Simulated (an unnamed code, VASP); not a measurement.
## TaGaMo3 in VASP and in the unnamed code

Contents of INCAR:

```
SYSTEM = TaGaMo3
PREC = Accurate
ENCUT = 520
EDIFF = 1E-6
ISMEAR = 0
SIGMA = 0.1
LREAL = .FALSE.
LASPH = .TRUE.
NELM = 80
ALGO = Fast
ISIF = 2
LWAVE = .FALSE.
LCHARG = .FALSE.
GGA = PE
NBANDS = 77
```

Contents of KPOINTS:

```
regular mesh
0
G
  3 3 4
  0 0 0
```

File POSCAR:

```
TaGaMo3
1.0
    5.8914103100      0.0000000000      0.0000000000
   -2.9457051500      5.1021109900      0.0000000000
    0.0000000000      0.0000000000      7.0777171800
Ta Ga Mo
2 2 6
Direct
    0.0000000000      0.0000000000      0.2500000000
    0.0000000000      0.0000000000      0.7500000000
    0.3333333300      0.6666666700      0.2500000000
    0.6666666700      0.3333333300      0.7500000000
    0.5000000000      0.0000000000      0.0000000000
    0.0000000000      0.5000000000      0.0000000000
    0.5000000000      0.5000000000      0.0000000000
    0.5000000000      0.0000000000      0.5000000000
    0.0000000000      0.5000000000      0.5000000000
    0.5000000000      0.5000000000      0.5000000000
```

Input for the unnamed code:

```yaml
crystal:
  lattice:
    - [5.89141031, 0.0, 0.0]
    - [-2.94570515, 5.10211099, 0.0]
    - [0.0, 0.0, 7.07771718]
  atoms:
    - { symbol: Ta, position: [0.0, 0.0, 0.25] }
    - { symbol: Ta, position: [0.0, 0.0, 0.75] }
    - { symbol: Ga, position: [0.33333333, 0.66666667, 0.25] }
    - { symbol: Ga, position: [0.66666667, 0.33333333, 0.75] }
    - { symbol: Mo, position: [0.5, 0.0, 0.0] }
    - { symbol: Mo, position: [0.0, 0.5, 0.0] }
    - { symbol: Mo, position: [0.5, 0.5, 0.0] }
    - { symbol: Mo, position: [0.5, 0.0, 0.5] }
    - { symbol: Mo, position: [0.0, 0.5, 0.5] }
    - { symbol: Mo, position: [0.5, 0.5, 0.5] }
basis:
  ecutwfc: 420
kpoints:
  mp_grid: { grid: [3, 3, 4] }
hamiltonian:
  xc: pbe
scf:
  occupations: { method: gaussian, width: 0.1 }
  lower_state_search: "off"
output:
  forces: true
  stress: true
  eigenvalues: true
```

Alike in both runs: task single point; functional PBE; k mesh 3 × 3 × 4; occupations gaussian, width 0.1 eV; no spin polarisation.

```csv
,VASP,unnamed code
version,VASP 6.6.1,unnamed code
potentials or method,"VASP PAW PBE potentials, release 64 (Ta_pv, Ga_d, Mo_sv)","scalar-relativistic, plane waves, PAW"
plane-wave cutoff (eV),520,420
valence electrons in the cell,132,136
```

```csv
,VASP,unnamed code,unnamed code less VASP
gap on the k mesh at the Fermi level (eV),none,none,-
pressure (GPa),-17.5,-17.8,-0.25
"traceless stress, the component that is largest in VASP (GPa)",13.90,13.84,-0.059
```

A gap of «none» marks a metal or a gap that the smearing closes. VASP's potentials hold 132 valence electrons a cell and the unnamed code's 136, so a difference there can come from the potentials and not from the codes.

The k mesh is coarse, so the values compare programs but aren't converged. Neither program's run includes spin-orbit coupling.

Time and hardware:

- unnamed code: 9.2 s of wall time on 1 thread of an Intel Xeon Platinum 8259CL (Skylake/Cascade Lake), started by `dft run input.yaml --threads 1 --pin off --max-ram 2560MiB --backend cpu --events-out ev --progress --plain --runs-dir out`.

Each run was timed once on a host shared with other jobs, which can slow it. A run may also have computed things that aren't shown. The unnamed code was a development build. These times show the scale of the cost.
